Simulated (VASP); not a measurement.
# Zr (Im-3m) in VASP: a series of runs

Runs on Zr. Level: PBE. Tasks: electric field gradients.

All numbers are computed with VASP 6.6.1; they aren't measurements. Logs are shortened: lines on timing, memory, paths and dates and some standing lists are left out, and cuts for length are marked.

### 1 The cell of the first run

It takes space group Im-3m (No. 229, cubic). The conventional cell has a = 3.545 Å, b = 3.545 Å, c = 3.545 Å, α = 90.00°, β = 90.00°, γ = 90.00°. Within 4.0 Å of Zr (site symmetry m-3m) lie 14 Zr at 3.07 to 3.54 Å.

### 2 Electric field gradients, PBE (volume scaled by 0.975)

The input, INCAR:

```
SYSTEM = Zr
PREC = Accurate
ENCUT = 520
EDIFF = 1E-8
ISMEAR = -1
SIGMA = 0.05
LREAL = .FALSE.
LASPH = .TRUE.
NELM = 60
ALGO = Normal
ISIF = 2
LWAVE = .FALSE.
LCHARG = .FALSE.
GGA = PE
LEFG = .TRUE.
NBANDS = 12
```

The input, KPOINTS:

```
Automatic mesh
0
G
  16 16 16
  0 0 0
```

The input, POSCAR:

```
Zr
1.0
   -1.7724152090      1.7724152090      1.7724152090
    1.7724152090     -1.7724152090      1.7724152090
    1.7724152090      1.7724152090     -1.7724152090
Zr
1
Direct
    0.0000000000      0.0000000000      0.0000000000
```

Potentials or basis: VASP PAW PBE potentials, release 64 (Zr_sv).

The run is started by

```sh
cat potpaw_PBE.64/Zr_sv/POTCAR > POTCAR
mpirun -np 1 vasp_std > vasp.out
```

OUTCAR:

```text
SYSTEM = Zr
   PREC = Accurate
   ENCUT = 520
   EDIFF = 1E-8
   ISMEAR = -1
   LREAL = .FALSE.
   LASPH = .TRUE.
   NELM = 60
   ISIF = 2
   GGA = PE

 ion  position               nearest neighbor table
   1  0.000  0.000  0.000-

  LATTYP: Found a body centered cubic cell.
 ALAT       =     3.5448304180

  Lattice vectors:

 A1 = (  -1.7724152090,   1.7724152090,   1.7724152090)
 A2 = (   1.7724152090,  -1.7724152090,   1.7724152090)
 A3 = (   1.7724152090,   1.7724152090,  -1.7724152090)

Analysis of symmetry for initial positions (statically):
=====================================================================
 Subroutine PRICEL returns:
 Original cell was already a primitive cell.

 Routine SETGRP: Setting up the symmetry group for a
 body centered cubic supercell.

 Subroutine GETGRP returns: Found 48 space group operations
 (whereof 48 operations were pure point group operations)
 out of a pool of 48 trial point group operations.

The static configuration has the point symmetry O_h .

Analysis of symmetry for dynamics (positions and initial velocities):
=====================================================================
 Subroutine PRICEL returns:
 Original cell was already a primitive cell.

 Routine SETGRP: Setting up the symmetry group for a
 body centered cubic supercell.

 Subroutine GETGRP returns: Found 48 space group operations
 (whereof 48 operations were pure point group operations)
 out of a pool of 48 trial point group operations.

The dynamic configuration has the point symmetry O_h .

 Subroutine INISYM returns: Found 48 space group operations
 (whereof 48 operations are pure point group operations),
 and found     1 'primitive' translations

----------------------------------------------------------------------------------------

                                     Primitive cell

  volume of cell :      22.2719

  direct lattice vectors                    reciprocal lattice vectors
    -1.772415209  1.772415209  1.772415209     0.000000000  0.282100942  0.282100942
     1.772415209 -1.772415209  1.772415209     0.282100942  0.000000000  0.282100942
     1.772415209  1.772415209 -1.772415209     0.282100942  0.282100942  0.000000000

  length of vectors
     3.069913194  3.069913194  3.069913194     0.398950978  0.398950978  0.398950978

[... 121 lines left out ...]
  free energy    TOTEN  =        -8.43897792 eV

  energy without entropy =       -8.42388154  energy(sigma->0) =       -8.43142973

 E-fermi :   9.2002     XC(G=0): -11.2790

 val. band max:        9.2000417453   @ k =   0.3125   0.1875   0.1875
 cond. band min:       9.2046546599   @ k =   0.1250   0.1250   0.0625
 fundamental gap:      0.0046129146
 Fermi energy:         9.2001638525

 k-point     1 :       0.0000    0.0000    0.0000
  band No.  band energies     occupation
      1     -39.1976      2.00000
      2     -16.6438      2.00000
      3     -16.6438      2.00000
      4     -16.6438      2.00000
      5       3.7716      2.00000
      6      10.3539      0.00000
      7      10.3539      0.00000
      8      10.3539      0.00000
      9      12.9449      0.00000
     10      12.9449      0.00000
     11      21.7428      0.00000
     12      21.7428      0.00000
[... 331 lines left out ...]
 k-point    24 :       0.2500    0.1875    0.0000
  band No.  band energies     occupation
      1     -39.0373      2.00000
      2     -17.5146      2.00000
      3     -17.0017      2.00000
      4     -16.7397      2.00000
      5       6.9835      2.00000
      6       8.6562      1.99996
      7       9.2439      0.58858
      8      12.4166      0.00000
      9      13.6658      0.00000
     10      15.1251      0.00000
     11      20.7019      0.00000
     12      22.3291      0.00000

 [... further k-points ...]

------------------------ aborting loop because EDIFF is reached ----------------------------------------

  FORCE on cell =-STRESS in cart. coord.  units (eV):
  Direction    XX          YY          ZZ          XY          YZ          ZX
  --------------------------------------------------------------------------------------
  -------------------------------------------------------------------------------------
  Total        0.3265803      0.3265803      0.3265803      0.0000000      0.0000000     -0.0000000
  in kB       23.4933062     23.4933062     23.4933062      0.0000000      0.0000000     -0.0000000
  external PRESSURE =      23.4933062 kB  Pullay stress =       0.0000000 kB

 VOLUME and BASIS-vectors are now :
 -----------------------------------------------------------------------------
  energy-cutoff  :      520.00
  volume of cell :       22.27
      direct lattice vectors                 reciprocal lattice vectors
    -1.772415209  1.772415209  1.772415209     0.000000000  0.282100942  0.282100942
     1.772415209 -1.772415209  1.772415209     0.282100942  0.000000000  0.282100942
     1.772415209  1.772415209 -1.772415209     0.282100942  0.282100942  0.000000000

 POSITION                                       TOTAL-FORCE (eV/Angst)
 -----------------------------------------------------------------------------------
      0.00000      0.00000      0.00000         0.000000      0.000000      0.000000
 -----------------------------------------------------------------------------------
    total drift:                                0.000000      0.000000     -0.000000

  FREE ENERGIE OF THE ION-ELECTRON SYSTEM (eV)
  ---------------------------------------------------
  free  energy   TOTEN  =        -8.4389779236 eV

  energy  without entropy=       -8.4238815380  energy(sigma->0) =       -8.43142973

 Electric field gradients (V/A^2)
---------------------------------------------------------------------
 ion       V_xx      V_yy      V_zz      V_xy      V_xz      V_yz
---------------------------------------------------------------------
   1       0.000    -0.000    -0.000    -0.000    -0.000    -0.000
---------------------------------------------------------------------

 Electric field gradients after diagonalization (V/A^2)
 (convention: |V_zz| > |V_xx| > |V_yy|)
----------------------------------------------------------------------
 ion       V_xx      V_yy      V_zz     asymmetry (V_yy - V_xx)/ V_zz
----------------------------------------------------------------------
   1       0.000     0.000    -0.000       0.000
----------------------------------------------------------------------

           NMR quadrupolar parameters

 Cq : quadrupolar parameter    Cq=e*Q*V_zz/h
 eta: asymmetry parameters     (V_yy - V_xx)/ V_zz
 Q  : nuclear electric quadrupole moment in mb (millibarn)
----------------------------------------------------------------------
 ion       Cq(MHz)       eta       Q (mb)
----------------------------------------------------------------------
   1      -0.000       0.000       1.000
----------------------------------------------------------------------
```

Run time: 28 s. Hardware: 1 thread of Intel Xeon Platinum 8375C at 2.90GHz (Ice Lake), shared host; peak memory 0.16 GiB.

What came out:

| Item | Value |
| --- | --- |
| Free energy | -8.4390 eV |
| Pressure | 2.3 GPa |
| Band gap on the k mesh | zero (band 6 reaches 10.35 eV, above the bottom of band 7 at 8.44 eV) |

Levels at points of the mesh, in eV from the Fermi level:
```tsv
k point	band 4	band 5	band 6	band 7	band 8	band 9
(0.00, 0.00, 0.00)	-25.84	-5.43	1.15	1.15	1.15	3.74
(0.50, 0.00, 0.00)	-25.85	-2.90	-0.73	1.79	3.76	4.46
(0.50, 0.50, 0.50)	-26.60	-2.71	-2.71	5.93	5.93	5.93
```

Caveat: the cell differs from its parent crystal (volume scaled by 0.975); without QUAD_EFG the Cq values of the log hold for a quadrupole moment of 1 mb, not for the nuclei.

### 3 Electric field gradients, PBE

This run uses another cell than the first one, of 22.84 Å³/atom, 1.026 times its volume.

The input, INCAR:

```
PREC     = Accurate       # precision mode
ENCUT    = 520            # plane-wave cutoff, eV
EDIFF    = 1E-8           # SCF threshold, eV
ISMEAR   = -1             # smearing method
SIGMA    = 0.05           # smearing width, eV
LREAL    = False          # projectors in reciprocal space
LASPH    = True           # aspherical terms in the spheres
NELM     = 100            # most SCF steps
ALGO     = Normal         # electronic algorithm
ISIF     = 2              # what is computed and relaxed
LWAVE    = False          # write WAVECAR
LCHARG   = False          # write CHGCAR
GGA      = PE             # functional
LEFG     = True         
NBANDS   = 12             # bands
```

The input, KPOINTS:

```
Automatic mesh
0
Gamma
  16 16 16
```

The input, POSCAR:

```
Zr
1.0
   -1.7874363931      1.7874363931      1.7874363931
    1.7874363931     -1.7874363931      1.7874363931
    1.7874363931      1.7874363931     -1.7874363931
Zr
1
Direct
    0.0000000000      0.0000000000      0.0000000000
```

Potentials or basis: VASP PAW PBE potentials, release 64 (Zr_sv).

The run is started by

```sh
cat potpaw_PBE.64/Zr_sv/POTCAR > POTCAR
mpirun -np 1 vasp_std > vasp.out
```

OUTCAR:

```text
PREC = Accurate
   ENCUT = 520
   EDIFF = 1E-8
   ISMEAR = -1
   LREAL = False
   LASPH = True
   NELM = 100
   ISIF = 2
   GGA = PE

 ion  position               nearest neighbor table
   1  0.000  0.000  0.000-

  LATTYP: Found a body centered cubic cell.
 ALAT       =     3.5748727862

  Lattice vectors:

 A1 = (  -1.7874363931,   1.7874363931,   1.7874363931)
 A2 = (   1.7874363931,  -1.7874363931,   1.7874363931)
 A3 = (   1.7874363931,   1.7874363931,  -1.7874363931)

Analysis of symmetry for initial positions (statically):
=====================================================================
 Subroutine PRICEL returns:
 Original cell was already a primitive cell.

 Routine SETGRP: Setting up the symmetry group for a
 body centered cubic supercell.

 Subroutine GETGRP returns: Found 48 space group operations
 (whereof 48 operations were pure point group operations)
 out of a pool of 48 trial point group operations.

The static configuration has the point symmetry O_h .

Analysis of symmetry for dynamics (positions and initial velocities):
=====================================================================
 Subroutine PRICEL returns:
 Original cell was already a primitive cell.

 Routine SETGRP: Setting up the symmetry group for a
 body centered cubic supercell.

 Subroutine GETGRP returns: Found 48 space group operations
 (whereof 48 operations were pure point group operations)
 out of a pool of 48 trial point group operations.

The dynamic configuration has the point symmetry O_h .

 Subroutine INISYM returns: Found 48 space group operations
[... 150 lines left out ...]
  band No.  band energies     occupation
      1     -39.5331      2.00000
      2     -17.0190      2.00000
      3     -17.0190      2.00000
      4     -17.0190      2.00000
      5       3.5234      2.00000
      6      10.0555      0.00000
      7      10.0555      0.00000
      8      10.0555      0.00000
      9      12.5768      0.00000
     10      12.5768      0.00000
     11      21.3735      0.00000
     12      21.3735      0.00000
[... 331 lines left out ...]
 k-point    24 :       0.2500    0.1875    0.0000
  band No.  band energies     occupation
      1     -39.3886      2.00000
      2     -17.8225      2.00000
      3     -17.3493      2.00000
      4     -17.1072      2.00000
      5       6.7093      2.00000
      6       8.4003      1.99994
      7       8.9507      0.67919
      8      12.0629      0.00000
      9      13.2606      0.00000
     10      14.6698      0.00000
     11      20.1683      0.00000
     12      21.7760      0.00000

 [... further k-points ...]
[... 5 lines left out ...]
  --------------------------------------------------------------------------------------
  -------------------------------------------------------------------------------------
  Total        0.0042461      0.0042461      0.0042461      0.0000000      0.0000000      0.0000000
  in kB        0.2978170      0.2978170      0.2978170      0.0000000      0.0000000      0.0000000
  external PRESSURE =       0.2978170 kB  Pullay stress =       0.0000000 kB

 VOLUME and BASIS-vectors are now :
 -----------------------------------------------------------------------------
  energy-cutoff  :      520.00
  volume of cell :       22.84
      direct lattice vectors                 reciprocal lattice vectors
    -1.787436393  1.787436393  1.787436393     0.000000000  0.279730234  0.279730234
     1.787436393 -1.787436393  1.787436393     0.279730234  0.000000000  0.279730234
     1.787436393  1.787436393 -1.787436393     0.279730234  0.279730234  0.000000000

 POSITION                                       TOTAL-FORCE (eV/Angst)
 -----------------------------------------------------------------------------------
      0.00000      0.00000      0.00000         0.000000      0.000000     -0.000000
 -----------------------------------------------------------------------------------
    total drift:                                0.000000      0.000000      0.000000

  FREE ENERGIE OF THE ION-ELECTRON SYSTEM (eV)
  ---------------------------------------------------
  free  energy   TOTEN  =        -8.4434112067 eV

  energy  without entropy=       -8.4277282655  energy(sigma->0) =       -8.43556974

 Electric field gradients (V/A^2)
---------------------------------------------------------------------
 ion       V_xx      V_yy      V_zz      V_xy      V_xz      V_yz
---------------------------------------------------------------------
   1      -0.000    -0.000    -0.000    -0.000    -0.000    -0.000
---------------------------------------------------------------------

 Electric field gradients after diagonalization (V/A^2)
 (convention: |V_zz| > |V_xx| > |V_yy|)
----------------------------------------------------------------------
 ion       V_xx      V_yy      V_zz     asymmetry (V_yy - V_xx)/ V_zz
----------------------------------------------------------------------
   1       0.000     0.000    -0.000       0.000
----------------------------------------------------------------------

           NMR quadrupolar parameters

 Cq : quadrupolar parameter    Cq=e*Q*V_zz/h
 eta: asymmetry parameters     (V_yy - V_xx)/ V_zz
 Q  : nuclear electric quadrupole moment in mb (millibarn)
----------------------------------------------------------------------
 ion       Cq(MHz)       eta       Q (mb)
----------------------------------------------------------------------
   1      -0.000       0.000       1.000
----------------------------------------------------------------------
```

OSZICAR:

```text
N       E                     dE             d eps       ncg     rms          rms(c)
DAV:   1     0.884120054773E+02    0.88412E+02   -0.69054E+03  3480   0.997E+02
DAV:   2    -0.559815299330E+01   -0.94010E+02   -0.91243E+02  3992   0.271E+02
DAV:   3    -0.869770987354E+01   -0.30996E+01   -0.30443E+01  5216   0.415E+01
DAV:   4    -0.876200153206E+01   -0.64292E-01   -0.64252E-01  4008   0.574E+00
DAV:   5    -0.876335053562E+01   -0.13490E-02   -0.13490E-02  4960   0.611E-01    0.105E+01
DAV:   6    -0.848899471705E+01    0.27436E+00   -0.36328E-01  3784   0.558E+00    0.422E+00
DAV:   7    -0.844040478068E+01    0.48590E-01   -0.18716E-01  4296   0.380E+00    0.667E-01
DAV:   8    -0.844341357778E+01   -0.30088E-02   -0.11116E-02  4100   0.121E+00    0.969E-02
DAV:   9    -0.844342030161E+01   -0.67238E-05   -0.42057E-04  4576   0.176E-01    0.248E-02
DAV:  10    -0.844341473241E+01    0.55692E-05   -0.16938E-05  4028   0.427E-02    0.684E-03
DAV:  11    -0.844341134721E+01    0.33852E-05   -0.16732E-06  5068   0.115E-02    0.239E-03
DAV:  12    -0.844341119821E+01    0.14900E-06   -0.25586E-08  4080   0.174E-03    0.775E-04
DAV:  13    -0.844341120671E+01   -0.84931E-08   -0.31442E-09  2304   0.773E-04
   1 F= -.84434112E+01 E0= -.84355697E+01  d E =-.156829E-01
```

stdout:

```text
POSCAR found type information on POSCAR Zr
 POSCAR found :  1 types and       1 ions
 scaLAPACK will be used
 LDA part: xc-table for (Slater+PW92), standard interpolation
 POSCAR, INCAR and KPOINTS ok, starting setup
 FFT: planning ... GRIDC
 FFT: planning ... GRID_SOFT
 FFT: planning ... GRID
 WAVECAR not read
 entering main loop
ion   1
```

Run time: 35 s. Hardware: 1 thread of Intel Xeon Platinum 8375C at 2.90GHz (Ice Lake), shared host; peak memory 0.16 GiB.

Results:

```yaml
Free_energy: -8.4434 eV
Pressure: 0.0 GPa
Band_gap_on_the_k_mesh: zero (band 6 reaches 10.06 eV, above the bottom of band 7 at 8.18 eV)
```

Caveat: without QUAD_EFG the Cq values of the log hold for a quadrupole moment of 1 mb, not for the nuclei.
